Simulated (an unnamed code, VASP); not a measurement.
# One calculation of GaN, two programs

```
Ga N
1.0
     0.00000    2.24894    2.24894
     2.24894    0.00000    2.24894
     2.24894    2.24894    0.00000
Ga N
1 1
Direct
  0.00268 0.99732 0.00268
  0.73666 0.76334 0.73666
```

Change from the starting cell: mode 4 (546.1 1/cm) frozen in, largest displacement -0.060 Å.

Alike in both runs: task single point; functional r2SCAN; k mesh 10 × 10 × 10; occupations gaussian, width 0.05 eV; no spin polarisation.

```csv
,VASP,unnamed code
version,VASP 6.6.1,unnamed code
potentials or method,"VASP PAW PBE potentials, release 64 (Ga_d, N)","scalar-relativistic, plane waves, PAW"
plane-wave cutoff (eV),520,500
valence electrons in the cell,18,18
```

```csv
,VASP,unnamed code,unnamed code less VASP
gap on the k mesh at the Fermi level (eV),2.04,2.05,+0.006
least direct gap on the mesh (eV),2.04,2.05,+0.006
pressure (GPa),1.6,0.5,-1.05
"traceless stress, the component that is largest in VASP (GPa)",-4.54,-4.29,+0.254
rms of the force components (eV/Å),0.540,0.529,-0.0112
```

VASP's potentials were made for PBE, not for r2SCAN. Atom by atom the forces differ by 0.011 eV/Å (rms over components).

Run times:

- unnamed code: 5 s of wall time on 2 threads of an Intel Xeon Platinum 8375C (Ice Lake), started by `dft run input.yaml --threads 2 --pin off --max-ram 5120MiB --backend cpu --events-out ev --progress --plain --runs-dir out`.

Each run was timed once on a host shared with other jobs, which can slow it. A run may also have computed things that aren't shown. The unnamed code was a development build. These times show the scale of the cost.
